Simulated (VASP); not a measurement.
# Sb (P6_3/mmc) in VASP: a series of runs, part 3 of 3

VASP 6.6.1.

### Step 5. Electric field gradients, PBEsol (zz strain of +3 %)

INCAR

```
SYSTEM = Sb
PREC = Accurate
ENCUT = 400
EDIFF = 1E-8
ISMEAR = -1
SIGMA = 0.05
LREAL = .False.
LASPH = .True.
NELM = 120
ALGO = Normal
ISIF = 2
LWAVE = .False.
LCHARG = .False.
GGA = PS
LEFG = .True.
NBANDS = 12
GGA_COMPAT = .False.
```

KPOINTS

```
Automatic mesh
0
Gamma
  12 12 7
  0 0 0
```

POSCAR

```
Sb
1.0
    3.3690001795      0.0000000000      0.0000000000
   -1.6845000898      2.9176397408      0.0000000000
    0.0000000000      0.0000000000      5.4899000000
Sb
2
Direct
    0.3333333333      0.6666666667      0.2500000000
    0.6666666667      0.3333333333      0.7500000000
```

Potentials or basis: VASP PAW PBE potentials, release 64 (Sb).

Launch:

```bash
> cat potpaw_PBE.64/Sb/POTCAR > POTCAR
> mpirun -np 1 vasp_std > vasp.out
```

OUTCAR:

```text
SYSTEM = Sb
   PREC = Accurate
   ENCUT = 400
   EDIFF = 1E-8
   ISMEAR = -1
   LREAL = .False.
   LASPH = .True.
   NELM = 120
   ISIF = 2
   GGA = PS

 ion  position               nearest neighbor table
   1  0.333  0.667  0.250-   2 3.36   2 3.36   2 3.36   2 3.36   2 3.36   2 3.36
   2  0.667  0.333  0.750-   1 3.36   1 3.36   1 3.36   1 3.36   1 3.36   1 3.36

  LATTYP: Found a hexagonal cell.
 ALAT       =     3.3690001795
 C/A-ratio  =     1.6295338995

  Lattice vectors:

 A1 = (   3.3690001795,   0.0000000000,   0.0000000000)
 A2 = (  -1.6845000898,   2.9176397408,   0.0000000000)
[... 577 lines left out ...]
  free  energy   TOTEN  =        -8.6631219476 eV

  energy  without entropy=       -8.6514050931  energy(sigma->0) =       -8.65726352

 Electric field gradients (V/A^2)
---------------------------------------------------------------------
 ion       V_xx      V_yy      V_zz      V_xy      V_xz      V_yz
---------------------------------------------------------------------
   1     -10.021   -10.021    20.042     0.000     0.000    -0.000
   2     -10.021   -10.021    20.042     0.000    -0.000     0.000
---------------------------------------------------------------------

 Electric field gradients after diagonalization (V/A^2)
 (convention: |V_zz| > |V_xx| > |V_yy|)
----------------------------------------------------------------------
 ion       V_xx      V_yy      V_zz     asymmetry (V_yy - V_xx)/ V_zz
----------------------------------------------------------------------
   1     -10.021   -10.021    20.042       0.000
   2     -10.021   -10.021    20.042       0.000
----------------------------------------------------------------------

           NMR quadrupolar parameters

 Cq : quadrupolar parameter    Cq=e*Q*V_zz/h
 eta: asymmetry parameters     (V_yy - V_xx)/ V_zz
 Q  : nuclear electric quadrupole moment in mb (millibarn)
----------------------------------------------------------------------
 ion       Cq(MHz)       eta       Q (mb)
----------------------------------------------------------------------
   1       0.048       0.000       1.000
   2       0.048       0.000       1.000
----------------------------------------------------------------------
```

stdout:

```text
POSCAR found type information on POSCAR Sb
 POSCAR found :  1 types and       2 ions
 scaLAPACK will be used
 -----------------------------------------------------------------------------
|                                                                             |
|                                                                             |
|     You enforced a specific xc type in the INCAR file but a different       |
|     I HOPE YOU KNOW WHAT YOU ARE DOING!                                     |
|                                                                             |
 -----------------------------------------------------------------------------

 LDA part: xc-table for (Slater+PW92), standard interpolation
 POSCAR, INCAR and KPOINTS ok, starting setup
 FFT: planning ... GRIDC
 FFT: planning ... GRID_SOFT
 FFT: planning ... GRID
 WAVECAR not read
 entering main loop
ion   1

ion   2
```

Wall time 18 s (1 thread of Intel Xeon 8481C, shared host); peak memory 0.17 GiB.

Results:

```
Free energy                             : -8.6631 eV
Pressure                                : -2.0 GPa
Band gap on the k mesh                  : zero (bands 5 and 6 overlap by 7.03 eV)
Largest electric field gradient by atom : Sb +20.0 V/Å²
```

Electric field gradients, principal values (V/Å²):
```
atom    least   middle  greatest (by size)
1 Sb  -10.021  -10.021              20.042
2 Sb  -10.021  -10.021              20.042
```

Caveat: the cell differs from its parent crystal (zz strain of +3 %); without QUAD_EFG the Cq values of the log hold for a quadrupole moment of 1 mb, not for the nuclei; the PAW data sets were made with another functional, which shifts forces and pressure a little; spin-orbit coupling is left out, which moves the levels of the heavy elements.

### Step 6. Electric field gradients, PBEsol (equal xx and yy strain of -2 %)

INCAR

```
SYSTEM = Sb
PREC     = Accurate       ! precision mode
ENCUT    = 400            ! plane-wave cutoff, eV
EDIFF    = 1E-8           ! SCF threshold, eV
ISMEAR   = -1             ! smearing method
SIGMA    = 0.05           ! smearing width, eV
LREAL    = .FALSE.        ! projectors in reciprocal space
LASPH    = .TRUE.         ! aspherical terms in the spheres
NELM     = 120            ! most SCF steps
ALGO     = Normal         ! electronic algorithm
ISIF     = 2              ! what is computed and relaxed
LWAVE    = .FALSE.        ! write WAVECAR
LCHARG   = .FALSE.        ! write CHGCAR
GGA      = PS             ! functional
LEFG     = .TRUE.       
NBANDS   = 12             ! bands
GGA_COMPAT= .FALSE.
```

KPOINTS

```
regular mesh
0
G
  12 12 7
  0 0 0
```

POSCAR

```
Sb
1.0
    3.3016201759      0.0000000000      0.0000000000
   -1.6508100880      2.8592869460      0.0000000000
    0.0000000000      0.0000000000      5.3300000000
Sb
2
Direct
    0.3333333333      0.6666666667      0.2500000000
    0.6666666667      0.3333333333      0.7500000000
```

Potentials or basis: VASP PAW PBE potentials, release 64 (Sb).

Launch:

```bash
> cat potpaw_PBE.64/Sb/POTCAR > POTCAR
> mpirun -np 1 vasp_std > vasp.out
```

OUTCAR:

```text
SYSTEM = Sb
   PREC = Accurate
   ENCUT = 400
   EDIFF = 1E-8
   ISMEAR = -1
   LREAL = .FALSE.
   LASPH = .TRUE.
   NELM = 120
   ISIF = 2
   GGA = PS

 ion  position               nearest neighbor table
   1  0.333  0.667  0.250-   2 3.28   2 3.28   2 3.28   2 3.28   2 3.28   2 3.28
   2  0.667  0.333  0.750-   1 3.28   1 3.28   1 3.28   1 3.28   1 3.28   1 3.28

  LATTYP: Found a hexagonal cell.
 ALAT       =     3.3016201759
 C/A-ratio  =     1.6143589256

  Lattice vectors:

 A1 = (   3.3016201759,   0.0000000000,   0.0000000000)
 A2 = (  -1.6508100880,   2.8592869460,   0.0000000000)
 A3 = (   0.0000000000,   0.0000000000,   5.3300000000)

Analysis of symmetry for initial positions (statically):
=====================================================================
 Subroutine PRICEL returns:
 Original cell was already a primitive cell.

 Routine SETGRP: Setting up the symmetry group for a
 hexagonal supercell.

 Subroutine GETGRP returns: Found 24 space group operations
 (whereof 12 operations were pure point group operations)
 out of a pool of 24 trial point group operations.

The static configuration has the point symmetry D_3d.
 The point group associated with its full space group is D_6h.

Analysis of symmetry for dynamics (positions and initial velocities):
=====================================================================
 Subroutine PRICEL returns:
 Original cell was already a primitive cell.

 Routine SETGRP: Setting up the symmetry group for a
 hexagonal supercell.

 Subroutine GETGRP returns: Found 24 space group operations
 (whereof 12 operations were pure point group operations)
[... 507 lines left out ...]
      3       4.9717      2.00000
      4       6.2604      2.00000
      5       8.3108      2.00000
      6      10.2451      0.00000
      7      11.9265      0.00000
      8      13.4312      0.00000
      9      14.3537      0.00000
     10      16.6415      0.00000
     11      18.2285      0.00000
     12      19.3784      0.00000

 [... further k-points ...]

------------------------ aborting loop because EDIFF is reached ----------------------------------------

  FORCE on cell =-STRESS in cart. coord.  units (eV):
  Direction    XX          YY          ZZ          XY          YZ          ZX
  --------------------------------------------------------------------------------------
  -------------------------------------------------------------------------------------
  Total        0.9819680      0.9819680      0.6654043     -0.0000000      0.0000000      0.0000000
  in kB       31.2676959     31.2676959     21.1877150     -0.0000000      0.0000000      0.0000000
  external PRESSURE =      27.9077023 kB  Pullay stress =       0.0000000 kB

 VOLUME and BASIS-vectors are now :
 -----------------------------------------------------------------------------
  energy-cutoff  :      400.00
  volume of cell :       50.32
      direct lattice vectors                 reciprocal lattice vectors
     3.301620176  0.000000000  0.000000000     0.302881600  0.174868773  0.000000000
    -1.650810088  2.859286946  0.000000000     0.000000000  0.349737546  0.000000000
     0.000000000  0.000000000  5.330000000     0.000000000  0.000000000  0.187617261

 POSITION                                       TOTAL-FORCE (eV/Angst)
 -----------------------------------------------------------------------------------
     -0.00000      1.90619      1.33250        -0.000000     -0.000000      0.000000
      1.65081      0.95310      3.99750         0.000000      0.000000      0.000000
 -----------------------------------------------------------------------------------
    total drift:                                0.000000     -0.000000      0.000000

  FREE ENERGIE OF THE ION-ELECTRON SYSTEM (eV)
  ---------------------------------------------------
  free  energy   TOTEN  =        -8.6594122162 eV

  energy  without entropy=       -8.6473119352  energy(sigma->0) =       -8.65336208

 Electric field gradients (V/A^2)
---------------------------------------------------------------------
 ion       V_xx      V_yy      V_zz      V_xy      V_xz      V_yz
---------------------------------------------------------------------
   1      -9.335    -9.335    18.670    -0.000     0.000    -0.000
   2      -9.335    -9.335    18.670    -0.000    -0.000     0.000
---------------------------------------------------------------------

 Electric field gradients after diagonalization (V/A^2)
 (convention: |V_zz| > |V_xx| > |V_yy|)
----------------------------------------------------------------------
 ion       V_xx      V_yy      V_zz     asymmetry (V_yy - V_xx)/ V_zz
----------------------------------------------------------------------
   1      -9.335    -9.335    18.670       0.000
   2      -9.335    -9.335    18.670       0.000
----------------------------------------------------------------------

           NMR quadrupolar parameters

 Cq : quadrupolar parameter    Cq=e*Q*V_zz/h
 eta: asymmetry parameters     (V_yy - V_xx)/ V_zz
 Q  : nuclear electric quadrupole moment in mb (millibarn)
----------------------------------------------------------------------
 ion       Cq(MHz)       eta       Q (mb)
----------------------------------------------------------------------
   1       0.045       0.000       1.000
   2       0.045       0.000       1.000
----------------------------------------------------------------------
```

Wall time 18 s (1 thread of Intel Xeon 8481C, shared host); peak memory 0.17 GiB.

What came out:

```yaml
Free_energy: -8.6594 eV
Pressure: 2.8 GPa
Band_gap_on_the_k_mesh: zero (bands 5 and 6 overlap by 7.59 eV)
Largest_electric_field_gradient_by_atom: Sb +18.7 V/Å²
```

Electric field gradients, principal values (V/Å²):
```csv
atom,least,middle,greatest (by size)
1 Sb,-9.335,-9.335,18.670
2 Sb,-9.335,-9.335,18.670
```

Caveat: the cell differs from its parent crystal (equal xx and yy strain of -2 %); without QUAD_EFG the Cq values of the log hold for a quadrupole moment of 1 mb, not for the nuclei; the PAW data sets were made with another functional, which shifts forces and pressure a little; spin-orbit coupling is left out, which moves the levels of the heavy elements.

### Step 7. Summary

```tsv
cell	gap on the mesh (eV)	pressure (GPa)
a = 3.369, b = 3.369, c = 5.223 Å, angles 90.0, 90.0, 120.0°, 2 atoms	none	1.3
a = 3.369, b = 3.369, c = 5.277 Å, angles 90.0, 90.0, 120.0°, 2 atoms	none	0.5
a = 3.369, b = 3.369, c = 5.383 Å, angles 90.0, 90.0, 120.0°, 2 atoms	none	-0.8
a = 3.369, b = 3.369, c = 5.490 Å, angles 90.0, 90.0, 120.0°, 2 atoms	none	-2.0
a = 3.302, b = 3.302, c = 5.330 Å, angles 90.0, 90.0, 120.0°, 2 atoms	none	2.8
```

Alike in all rows: task electric field gradients; level PBEsol; potentials or basis VASP PAW PBE potentials, release 64 (Sb); no spin polarisation; k mesh 12 × 12 × 7; cutoff (eV) 400; smearing fermi-dirac 0.05 eV.

Caveats: the PAW data sets were made with another functional, which shifts forces and pressure a little; spin-orbit coupling is left out, which moves the levels of the heavy elements.

Total energies depend on the potentials used, so only differences within one code and one set of settings carry meaning.
